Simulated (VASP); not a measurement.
# Ga2AsP (R3m) in VASP: a series of runs

Ga2AsP is run at these levels: PBEsol; tasks: single point.

Program: VASP 6.6.1. These are calculated values, not measurements. Logs are shortened: lines on timing, memory, paths and dates and some standing lists are left out, and cuts for length are marked.

**1. The cell of the first run**

The structure is trigonal, space group R3m (No. 160). The conventional cell has a = 4.127 Å, b = 4.127 Å, c = 18.289 Å, α = 90.00°, β = 90.00°, γ = 120.00°. Within 3.1 Å of Ga (site symmetry 3m) lie 1 As at 2.33 Å and 3 P at 2.49 Å. Within 3.0 Å of Ga (site symmetry 3m) lie 1 P at 2.24 Å and 3 As at 2.52 Å. P (site symmetry 3m) has 4 Ga at 2.24 to 2.49 Å within 3.0 Å. As (site symmetry 3m) has 4 Ga at 2.33 to 2.52 Å within 3.1 Å.

**2. Single point, PBEsol (strain +0.050 along x and y, -0.050 along z)**

Input file INCAR:

```
PREC = Accurate ; ENCUT = 500
EDIFF = 1E-6 ; ISMEAR = 0
SIGMA = 0.05 ; LREAL = False
LASPH = True ; NELM = 120
ALGO = Normal ; ISIF = 2
LWAVE = False ; LCHARG = False
GGA = PS ; NBANDS = 26
GGA_COMPAT = False
```

Input file KPOINTS:

```
Automatic mesh
0
Gamma
  12 12 12
```

Input file POSCAR:

```
Ga2AsP
1.0
    2.0633649099      1.1912842862      6.0964016289
   -2.0633649099      1.1912842862      6.0964016289
    0.0000000000     -2.3825685724      6.0964016289
Ga P As
2 1 1
Direct
    0.9975557000      0.9975557000      0.9975557000
    0.5024910400      0.5024910400      0.5024910400
    0.6250197800      0.6250197800      0.6250197800
    0.1249334700      0.1249334700      0.1249334700
```

Potentials or basis: VASP PAW PBE potentials, release 64 (Ga_d, P, As).

Run with:

```console
cat potpaw_PBE.64/Ga_d/POTCAR potpaw_PBE.64/P/POTCAR potpaw_PBE.64/As/POTCAR > POTCAR
mpirun -np 1 vasp_std > vasp.out
```

OUTCAR:

```text
PREC = Accurate
   ENCUT = 500
   EDIFF = 1E-6
   ISMEAR = 0
   LREAL = False
   LASPH = True
   NELM = 120
   ISIF = 2
   GGA = PS

 ion  position               nearest neighbor table
   1  0.998  0.998  0.998-   4 2.33   3 2.49   3 2.49   3 2.49
   2  0.502  0.502  0.502-   3 2.24   4 2.52   4 2.52   4 2.52
   3  0.625  0.625  0.625-   2 2.24   1 2.49   1 2.49   1 2.49
   4  0.125  0.125  0.125-   1 2.33   2 2.52   2 2.52   2 2.52

  LATTYP: Found a trigonal (rhomboedric) cell.
 ALAT       =     6.5454370231
 COS(alpha) =     0.8012510790

  Lattice vectors:

 A1 = (   2.0633649099,   1.1912842862,   6.0964016289)
 A2 = (  -2.0633649099,   1.1912842862,   6.0964016289)
 A3 = (   0.0000000000,  -2.3825685724,   6.0964016289)

Analysis of symmetry for initial positions (statically):
=====================================================================
 Subroutine PRICEL returns:
 Original cell was already a primitive cell.

 Routine SETGRP: Setting up the symmetry group for a
 trigonal (rhombohedral) supercell.

 Subroutine GETGRP returns: Found  6 space group operations
 (whereof  6 operations were pure point group operations)
 out of a pool of 12 trial point group operations.

The static configuration has the point symmetry C_3v.

Analysis of symmetry for dynamics (positions and initial velocities):
=====================================================================
 Subroutine PRICEL returns:
 Original cell was already a primitive cell.

 Routine SETGRP: Setting up the symmetry group for a
 trigonal (rhombohedral) supercell.

 Subroutine GETGRP returns: Found  6 space group operations
 (whereof  6 operations were pure point group operations)
 out of a pool of 12 trial point group operations.

The dynamic configuration has the point symmetry C_3v.

 Subroutine INISYM returns: Found  6 space group operations
 (whereof  6 operations are pure point group operations),
 and found     1 'primitive' translations

----------------------------------------------------------------------------------------

                                     Primitive cell

  volume of cell :      89.9117

  direct lattice vectors                    reciprocal lattice vectors
     2.063364910  1.191284286  6.096401629     0.242322624  0.139905032  0.054677063
    -2.063364910  1.191284286  6.096401629    -0.242322624  0.139905032  0.054677063
     0.000000000 -2.382568572  6.096401629     0.000000000 -0.279810065  0.054677063

[... 86 lines left out ...]
   NELM   =    120;   NELMIN=  2; NELMDL= -5     # of ELM steps
   EDIFF  = 0.1E-05   stopping-criterion for ELM
   LREAL  =      F    real-space projection
   EDIFFG = 0.1E-04   stopping-criterion for IOM
   NSW    =      0    number of steps for IOM
   IBRION =     -1    ionic relax: 0-MD 1-quasi-New 2-CG
   NFREE  =      0    steps in history (QN), initial steepest desc. (CG)
   ISIF   =      2    stress and relaxation
   ISYM   =      2    0-nonsym 1-usesym 2-fastsym
   POTIM  = 0.5000    time-step for ionic-motion
   TEBEG  =    0.0;   TEEND  =   0.0 temperature during run
   PSTRESS=    0.0 pullay stress
   NELECT =      36.0000    total number of electrons
   NUPDOWN=      -1.0000    fix difference up-down
   EMIN   =  10.00;   EMAX   =-10.00  energy-range for DOS
   EFERMI =   0.00;   METHOD = LEGACY
   ISMEAR =     0;   SIGMA  =   0.05  broadening in eV -4-tet -1-fermi 0-gaus
   EFERMI_NEDOS =   21; number of points for ismear=-14 and -15
   IALGO  =     38    algorithm
   IMIX   =      4    mixing-type and parameters
     AMIX     =   0.40;   BMIX     =  1.00
     AMIX_MAG =   1.60;   BMIX_MAG =  1.00
  volume/ion in A,a.u.               =      22.48       151.69
  Fermi-wavevector in a.u.,A,eV,Ry     =   1.206619  2.280180 19.809130  1.455930
  Thomas-Fermi vector in A             =   2.342281
   LORBIT       =      0    0 simple, 1 ext, 2 COOP (PROOUT), +10 PAW based schemes
   GGA     = PS    functional components
   LHFCALC =     F    Hartree Fock is set to
   AEXX    =    0.0000 exact exchange contribution
   IVDW    =     0    specifies the selected vdW correction
   LEPSILON=     F    determine dielectric tensor
   LRPA    =     F    only Hartree local field effects (RPA)
 non-spin polarized calculation
 Gauss-broadening in eV      SIGMA  =   0.05
  energy-cutoff  :      500.00
  volume of cell :       89.91
 maximum number of plane-waves:      2312
   NGX = 23   NGY = 23   NGZ = 23

 number of electron      36.0000000 magnetization

 Free energy of the ion-electron system (eV)
  ---------------------------------------------------
  ext. energy  EPLUGINS =         0.00000000
  ---------------------------------------------------
  free energy    TOTEN  =       -18.63763521 eV

  energy without entropy =      -18.63763521  energy(sigma->0) =      -18.63763521

 E-fermi :   3.8863     XC(G=0):  -9.6740

 val. band max:        3.6974605476   @ k =   0.0000   0.0000   0.0000
 cond. band min:       4.0761448864   @ k =   0.0000   0.0000   0.0000
 fundamental gap:      0.3786843388
 Fermi energy:         3.8863110375

 k-point     1 :       0.0000    0.0000    0.0000
  band No.  band energies     occupation
      1     -11.0567      2.00000
      2     -10.9494      2.00000
      3     -10.9494      2.00000
      4     -10.9117      2.00000
      5     -10.9029      2.00000
      6     -10.9029      2.00000
[... 685 lines left out ...]
     25      11.2609      0.00000
     26      11.5545      0.00000

 [... further k-points ...]

------------------------ aborting loop because EDIFF is reached ----------------------------------------

  FORCE on cell =-STRESS in cart. coord.  units (eV):
  Direction    XX          YY          ZZ          XY          YZ          ZX
  --------------------------------------------------------------------------------------
  -------------------------------------------------------------------------------------
  Total       -4.2423838     -4.2423838      4.7613397      0.0000000      0.0000000      0.0000000
  in kB      -75.5969484    -75.5969484     84.8444564      0.0000000      0.0000000      0.0000000
  external PRESSURE =     -22.1164802 kB  Pullay stress =       0.0000000 kB

 VOLUME and BASIS-vectors are now :
 -----------------------------------------------------------------------------
  energy-cutoff  :      500.00
  volume of cell :       89.91
      direct lattice vectors                 reciprocal lattice vectors
     2.063364910  1.191284286  6.096401629     0.242322624  0.139905032  0.054677063
    -2.063364910  1.191284286  6.096401629    -0.242322624  0.139905032  0.054677063
     0.000000000 -2.382568572  6.096401629     0.000000000 -0.279810065  0.054677063

 POSITION                                       TOTAL-FORCE (eV/Angst)
 -----------------------------------------------------------------------------------
      0.00000      0.00000     18.24450         0.000000      0.000000     -0.944549
      0.00000      0.00000      9.19016         0.000000      0.000000     -1.060321
      0.00000      0.00000     11.43111         0.000000      0.000000      0.995730
      0.00000      0.00000      2.28493         0.000000     -0.000000      1.009140
 -----------------------------------------------------------------------------------
    total drift:                               -0.000000     -0.000000      0.000463

  FREE ENERGIE OF THE ION-ELECTRON SYSTEM (eV)
  ---------------------------------------------------
  free  energy   TOTEN  =       -18.6376352099 eV

  energy  without entropy=      -18.6376352099  energy(sigma->0) =      -18.63763521
```

OSZICAR:

```text
N       E                     dE             d eps       ncg     rms          rms(c)
DAV:   1     0.228747716090E+03    0.22875E+03   -0.16878E+04 10106   0.190E+03
DAV:   2     0.844129521342E+01   -0.22031E+03   -0.21185E+03 10680   0.412E+02
DAV:   3    -0.182485897967E+02   -0.26690E+02   -0.26356E+02 12190   0.119E+02
DAV:   4    -0.191120849637E+02   -0.86350E+00   -0.86062E+00 11638   0.222E+01
DAV:   5    -0.191331362615E+02   -0.21051E-01   -0.21027E-01 12800   0.323E+00    0.492E+00
DAV:   6    -0.187028192662E+02    0.43032E+00   -0.66856E-01 13924   0.130E+01    0.281E+00
DAV:   7    -0.186405014134E+02    0.62318E-01   -0.29675E-01 12022   0.339E+00    0.106E+00
DAV:   8    -0.186376413402E+02    0.28601E-02   -0.52617E-02 12038   0.282E+00    0.225E-01
DAV:   9    -0.186375255401E+02    0.11580E-03   -0.68594E-03 13490   0.122E+00    0.110E-01
DAV:  10    -0.186375508091E+02   -0.25269E-04   -0.72377E-04 11954   0.250E-01    0.598E-02
DAV:  11    -0.186376390848E+02   -0.88276E-04   -0.18602E-04 12108   0.810E-02    0.161E-02
DAV:  12    -0.186376320793E+02    0.70055E-05   -0.26839E-05 12170   0.538E-02    0.874E-03
DAV:  13    -0.186376350868E+02   -0.30075E-05   -0.63641E-06  9322   0.150E-02    0.183E-03
DAV:  14    -0.186376352099E+02   -0.12312E-06   -0.41529E-07  6554   0.857E-03
   1 F= -.18637635E+02 E0= -.18637635E+02  d E =-.298680E-10
```

Wall time 17 min (1 thread of Oxide Virtual Turin-like, shared host); peak memory 0.57 GiB.

Results:

- Free energy: -18.6376 eV
- Pressure: -2.2 GPa
- Largest force: 1.060 eV/Å
- Band gap on the k mesh: 0.38 eV

Forces in eV/Å, atoms in the order of the input:
```
Ga   0.000  0.000 -0.945
Ga   0.000  0.000 -1.060
P    0.000  0.000  0.996
As   0.000  0.000  1.009
```

Caveat: the cell differs from its parent crystal (strain +0.050 along x and y, -0.050 along z); the stress differs along the axes, from -8 to 8 GPa; semilocal functionals underestimate gaps, and a narrow one can read as zero; the PAW data sets were made with another functional, which shifts forces and pressure a little.

**3. Single point, PBEsol (strain +0.000 along x and y, +0.050 along z)**

Input file INCAR:

```
ALGO     = Normal         # electronic algorithm
EDIFF    = 1E-6           # SCF threshold, eV
ENCUT    = 500            # plane-wave cutoff, eV
GGA      = PS             # functional
GGA_COMPAT= False        
ISIF     = 2              # what is computed and relaxed
ISMEAR   = 0              # smearing method
LASPH    = True           # aspherical terms in the spheres
LCHARG   = True           # write CHGCAR
LELF     = True           # ELF
LREAL    = False          # projectors in reciprocal space
LVHAR    = True         
LWAVE    = False          # write WAVECAR
NBANDS   = 26             # bands
NELM     = 120            # most SCF steps
PREC     = Accurate       # precision mode
SIGMA    = 0.05           # smearing width, eV
```

Input file KPOINTS:

```
k-points
0
Gamma
  12 12 12
```

Input file POSCAR:

```
Ga2AsP
1.0
    1.9651094380      1.1345564630      6.7381281161
   -1.9651094380      1.1345564630      6.7381281161
    0.0000000000     -2.2691129261      6.7381281161
Ga P As
2 1 1
Direct
    0.9975557000      0.9975557000      0.9975557000
    0.5024910400      0.5024910400      0.5024910400
    0.6250197800      0.6250197800      0.6250197800
    0.1249334700      0.1249334700      0.1249334700
```

Potentials or basis: VASP PAW PBE potentials, release 64 (Ga_d, P, As).

Run with:

```console
cat potpaw_PBE.64/Ga_d/POTCAR potpaw_PBE.64/P/POTCAR potpaw_PBE.64/As/POTCAR > POTCAR
mpirun -np 1 vasp_std > vasp.out
```

OUTCAR:

```text
EDIFF = 1E-6
   ENCUT = 500
   GGA = PS
   ISIF = 2
   ISMEAR = 0
   LASPH = True
   LREAL = False
   NELM = 120
   PREC = Accurate

 ion  position               nearest neighbor table
   1  0.998  0.998  0.998-   3 2.40   3 2.40   3 2.40   4 2.57
   2  0.502  0.502  0.502-   4 2.44   4 2.44   4 2.44   3 2.48
   3  0.625  0.625  0.625-   1 2.40   1 2.40   1 2.40   2 2.48
   4  0.125  0.125  0.125-   2 2.44   2 2.44   2 2.44   1 2.57

  LATTYP: Found a trigonal (rhomboedric) cell.
 ALAT       =     7.1099398014
 COS(alpha) =     0.8472181968

  Lattice vectors:

 A1 = (   1.9651094380,   1.1345564630,   6.7381281161)
 A2 = (  -1.9651094380,   1.1345564630,   6.7381281161)
 A3 = (   0.0000000000,  -2.2691129261,   6.7381281161)

Analysis of symmetry for initial positions (statically):
=====================================================================
 Subroutine PRICEL returns:
 Original cell was already a primitive cell.

 Routine SETGRP: Setting up the symmetry group for a
 trigonal (rhombohedral) supercell.

 Subroutine GETGRP returns: Found  6 space group operations
 (whereof  6 operations were pure point group operations)
 out of a pool of 12 trial point group operations.

The static configuration has the point symmetry C_3v.

Analysis of symmetry for dynamics (positions and initial velocities):
=====================================================================
 Subroutine PRICEL returns:
 Original cell was already a primitive cell.

 Routine SETGRP: Setting up the symmetry group for a
 trigonal (rhombohedral) supercell.

 Subroutine GETGRP returns: Found  6 space group operations
 (whereof  6 operations were pure point group operations)
 out of a pool of 12 trial point group operations.

The dynamic configuration has the point symmetry C_3v.

 Subroutine INISYM returns: Found  6 space group operations
[... 118 lines left out ...]
   IALGO  =     38    algorithm
   IMIX   =      4    mixing-type and parameters
     AMIX     =   0.40;   BMIX     =  1.00
     AMIX_MAG =   1.60;   BMIX_MAG =  1.00
  volume/ion in A,a.u.               =      22.53       152.07
  Fermi-wavevector in a.u.,A,eV,Ry     =   1.205613  2.278278 19.776101  1.453502
  Thomas-Fermi vector in A             =   2.341304
   LORBIT       =      0    0 simple, 1 ext, 2 COOP (PROOUT), +10 PAW based schemes
   GGA     = PS    functional components
   LHFCALC =     F    Hartree Fock is set to
   AEXX    =    0.0000 exact exchange contribution
   IVDW    =     0    specifies the selected vdW correction
   LEPSILON=     F    determine dielectric tensor
   LRPA    =     F    only Hartree local field effects (RPA)
 non-spin polarized calculation
 Gauss-broadening in eV      SIGMA  =   0.05
  energy-cutoff  :      500.00
  volume of cell :       90.14
 maximum number of plane-waves:      2306
 NGX is ok and might be reduce to    54
   NGX = 25   NGY = 25   NGZ = 25

 number of electron      36.0000001 magnetization

 Free energy of the ion-electron system (eV)
  ---------------------------------------------------
  ext. energy  EPLUGINS =         0.00000000
  ---------------------------------------------------
  free energy    TOTEN  =       -18.86316562 eV

  energy without entropy =      -18.86316562  energy(sigma->0) =      -18.86316562

 E-fermi :   4.0341     XC(G=0):  -9.6649

 val. band max:        3.8371813643   @ k =   0.0000   0.0000   0.0000
 cond. band min:       4.3160008682   @ k =   0.0000   0.0000   0.0000
 fundamental gap:      0.4788195039
 Fermi energy:         4.0340901310

 k-point     1 :       0.0000    0.0000    0.0000
  band No.  band energies     occupation
      1     -11.0179      2.00000
      2     -10.9785      2.00000
      3     -10.9785      2.00000
      4     -10.9113      2.00000
      5     -10.9113      2.00000
      6     -10.8504      2.00000
[... 685 lines left out ...]
     25      10.9881      0.00000
     26      11.9948      0.00000

 [... further k-points ...]

------------------------ aborting loop because EDIFF is reached ----------------------------------------

  FORCE on cell =-STRESS in cart. coord.  units (eV):
  Direction    XX          YY          ZZ          XY          YZ          ZX
  --------------------------------------------------------------------------------------
  -------------------------------------------------------------------------------------
  Total       -0.7250556     -0.7250556     -4.2258124      0.0000000      0.0000000      0.0000000
  in kB      -12.8877928    -12.8877928    -75.1133999      0.0000000      0.0000000      0.0000000
  external PRESSURE =     -33.6296618 kB  Pullay stress =       0.0000000 kB

 VOLUME and BASIS-vectors are now :
 -----------------------------------------------------------------------------
  energy-cutoff  :      500.00
  volume of cell :       90.14
      direct lattice vectors                 reciprocal lattice vectors
     1.965109438  1.134556463  6.738128116     0.254438756  0.146900284  0.049469723
    -1.965109438  1.134556463  6.738128116    -0.254438756  0.146900284  0.049469723
     0.000000000 -2.269112926  6.738128116     0.000000000 -0.293800568  0.049469723

 POSITION                                       TOTAL-FORCE (eV/Angst)
 -----------------------------------------------------------------------------------
      0.00000     -0.00000     20.16497         0.000000     -0.000000      0.193499
      0.00000     -0.00000     10.15755         0.000000     -0.000000      0.293296
      0.00000     -0.00000     12.63439         0.000000      0.000000     -0.248158
      0.00000     -0.00000      2.52545         0.000000      0.000000     -0.238637
 -----------------------------------------------------------------------------------
    total drift:                                0.000000     -0.000000     -0.000407

  FREE ENERGIE OF THE ION-ELECTRON SYSTEM (eV)
  ---------------------------------------------------
  free  energy   TOTEN  =       -18.8631656173 eV

  energy  without entropy=      -18.8631656173  energy(sigma->0) =      -18.86316562
```

Wall time 31 min (1 thread of Oxide Virtual Turin-like, shared host); peak memory 0.65 GiB.

What came out:

```yaml
Free_energy: -18.8632 eV
Pressure: -3.4 GPa
Largest_force: 0.293 eV/Å
Band_gap_on_the_k_mesh: 0.48 eV
```

Forces in eV/Å, atoms in the order of the input:
```
Ga   0.000  0.000  0.193
Ga   0.000  0.000  0.293
P    0.000  0.000 -0.248
As   0.000  0.000 -0.239
```

Levels at points of the mesh, in eV from the valence-band top:
```tsv
k point	band 14	band 15	band 16	band 17	band 18	band 19	band 20	band 21	band 22	band 23
(0.00, 0.00, 0.00)	-1.12	-1.12	-0.32	0.00	0.00	0.48	1.29	3.31	3.76	3.76
(0.50, 0.00, 0.00)	-6.22	-3.26	-3.12	-2.24	-1.77	1.95	2.39	3.93	4.00	5.71
(0.50, 0.50, 0.00)	-6.57	-2.83	-2.59	-1.28	-1.24	0.78	1.27	1.64	4.21	4.64
(0.50, 0.50, 0.50)	-4.08	-0.95	-0.95	-0.32	-0.32	1.45	1.92	4.28	4.28	4.77
```

Caveat: the cell differs from its parent crystal (strain +0.000 along x and y, +0.050 along z); the stress differs along the axes, from -8 to -1 GPa; semilocal functionals underestimate gaps, and a narrow one can read as zero; the PAW data sets were made with another functional, which shifts forces and pressure a little. A k mesh can miss the band edges.
